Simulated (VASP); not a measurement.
Write the native input for VASP 6.6.1 that does the following.

| Quantity | Value |
| --- | --- |
| Task | electric field gradients |
| Functional | r2SCAN |
| Potentials or basis | VASP PAW PBE potentials, release 64 (Ca_sv, Si, O) |
| Cutoff | 520 eV |
| k mesh | 4 × 4 × 4 |
| Occupations | fermi-dirac, width 0.02 eV |
| Spin | no spin polarisation |
| Dipole correction | no |
| Further INCAR settings | LREAL = Auto; ALGO = Normal; EDIFF = 1e-08; NBANDS = 79 |

Crystal: Ca3SiO5.

```xyz
18
Lattice="7.2509 0.0000 0.0000 -3.6255 6.2795 0.0000 0.0000 0.0000 5.5578" Properties=species:S:1:pos:R:3 pbc="T T T"
Ca    3.6255    4.3828    1.4767
Ca    1.6426    0.9484    1.4767
Ca   -1.9828    5.3311    4.2556
Ca    5.6083    0.9484    1.4767
Ca    1.9828    5.3311    4.2556
Ca    0.0000    1.8967    4.2556
Si    3.6255    2.0932    4.0884
Si    0.0000    4.1863    1.3095
O     3.6255    3.6508    4.6443
O     0.0000    0.0000    0.1354
O     0.0000    0.0000    2.9143
O     2.2765    1.3144    4.6443
O     3.6255    2.0932    2.4157
O     4.9744    1.3144    4.6443
O    -1.3489    4.9651    1.8654
O     0.0000    4.1863    5.1946
O     1.3489    4.9651    1.8654
O     0.0000    2.6287    1.8654
```

The input as run:

POSCAR

```
Ca3SiO5
1.0
    7.2509238333      0.0000000000      0.0000000000
   -3.6254619167      6.2794842406      0.0000000000
    0.0000000000      0.0000000000      5.5577850000
Ca Si O
6 2 10
Direct
    0.8489740050      0.6979480100      0.2657040000
    0.3020519900      0.1510259950      0.2657040000
    0.1510259950      0.8489740050      0.7657040000
    0.8489740050      0.1510259950      0.2657040000
    0.6979480100      0.8489740050      0.7657040000
    0.1510259950      0.3020519900      0.7657040000
    0.6666666667      0.3333333333      0.7356100000
    0.3333333333      0.6666666667      0.2356100000
    0.7906890050      0.5813780100      0.8356430000
    0.0000000000      0.0000000000      0.0243600000
    0.0000000000      0.0000000000      0.5243600000
    0.4186219900      0.2093109950      0.8356430000
    0.6666666667      0.3333333333      0.4346480000
    0.7906890050      0.2093109950      0.8356430000
    0.2093109950      0.7906890050      0.3356430000
    0.3333333333      0.6666666667      0.9346480000
    0.5813780100      0.7906890050      0.3356430000
    0.2093109950      0.4186219900      0.3356430000
```

INCAR.step1

```
PREC = Accurate
ENCUT = 520
ISMEAR = -1
SIGMA = 0.02
LREAL = Auto
LASPH = T
NELM = 100
NBANDS = 79
GGA = PE
ALGO = Normal
EDIFF = 1E-4
LWAVE = T
LCHARG = F
```

INCAR.step2

```
PREC = Accurate
ENCUT = 520
EDIFF = 1E-8
ISMEAR = -1
SIGMA = 0.02
LREAL = Auto
LASPH = T
NELM = 100
ALGO = Normal
ISIF = 2
LWAVE = F
LCHARG = F
METAGGA = R2SCAN
LMIXTAU = T
LEFG = T
NBANDS = 79
ISTART = 1
```

KPOINTS

```
regular mesh
0
Gamma
  4 4 4
```

Potentials or basis: VASP PAW PBE potentials, release 64 (Ca_sv, Si, O).

The run is started by

```bash
$ cat potpaw_PBE.64/Ca_sv/POTCAR potpaw_PBE.64/Si/POTCAR potpaw_PBE.64/O/POTCAR > POTCAR
$ cp INCAR.step1 INCAR
$ mpirun -np 1 vasp_std > vasp.out
$ cp INCAR.step2 INCAR
$ mpirun -np 1 vasp_std > vasp.out
```

Results of the run:

```yaml
Pressure: -3.2 GPa
Largest_force: 0.440 eV/Å
Band_gap_on_the_k_mesh: 3.29 eV (least direct gap 3.29 eV)
Largest_electric_field_gradient_by_atom: Ca -26.0; Si +4.4; O +35.9, -25.4, +44.9 (each value once) V/Å²
```

Caveat: the cell stands under tension; without QUAD_EFG the Cq values of the log hold for a quadrupole moment of 1 mb, not for the nuclei; the PAW data sets were made with another functional, which shifts forces and pressure a little.

Wall time 56 min on 1 thread of Intel(R) Xeon(R) Platinum 8259CL CPU @ 2.50GHz (Skylake/Cascade Lake), with other jobs on the host, peak memory 0.46 GiB.
